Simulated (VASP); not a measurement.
Wanted: the native input for a VASP 6.6.1 run.

```yaml
Task: single point
Functional: PBE
Dispersion: D3(BJ)
Potentials_or_basis: VASP PAW PBE potentials, release 64 (Si, Ge_d)
Cutoff: 410 eV
k_mesh: 9 × 9 × 1
Occupations: gaussian, width 0.1 eV
Spin: no spin polarisation
Dipole_correction: yes
Further_INCAR_settings: ALGO = Normal; EDIFF = 1e-06; NBANDS = 26; NELMDL = -8
```

The structure of SiGe lies in POSCAR:

```
SiGe
1.0
    3.9206516688      0.0000000000      0.0000000000
   -1.9603258344      3.3953839446      0.0000000000
    0.0000000000      0.0000000000     18.6760188852
Si Ge
2 2
Direct
    0.3333333333      0.6666666667      0.2724354411
    0.3333333333      1.6666666667      0.5288075015
    0.6666666667      0.3333333333      0.2409507094
    0.6666666667      1.3333333333      0.4973227699
```

These files were run (other wordings do the same):

INCAR

```
PREC = Accurate
ENCUT = 410
EDIFF = 1E-6
ISMEAR = 0
SIGMA = 0.1
LREAL = False
LASPH = True
NELM = 120
ALGO = Normal
ISIF = 2
LWAVE = False
LCHARG = True
LDIPOL = True
IDIPOL = 3
DIPOL = 0.5 0.5 0.385
GGA = PE
IVDW = 12
LELF = True
LVHAR = True
LVACPOTAV = True
NBANDS = 26
GGA_COMPAT = False
NELMDL = -8
```

KPOINTS

```
Automatic mesh
0
Gamma
  9 9 1
```

Potentials or basis: VASP PAW PBE potentials, release 64 (Si, Ge_d).

Command:

```sh
$ cat potpaw_PBE.64/Si/POTCAR potpaw_PBE.64/Ge_d/POTCAR > POTCAR
$ mpirun -np 1 vasp_std > vasp.out
```

It gave:

* Largest force: 0.085 eV/Å
* Band gap on the k mesh: 0.48 eV, direct
* Dispersion energy per atom: -0.212 eV

Run time: 46 s on 1 thread of Intel(R) Xeon(R) 6975P-C (Granite Rapids), with other jobs on the host, peak memory 0.31 GiB.
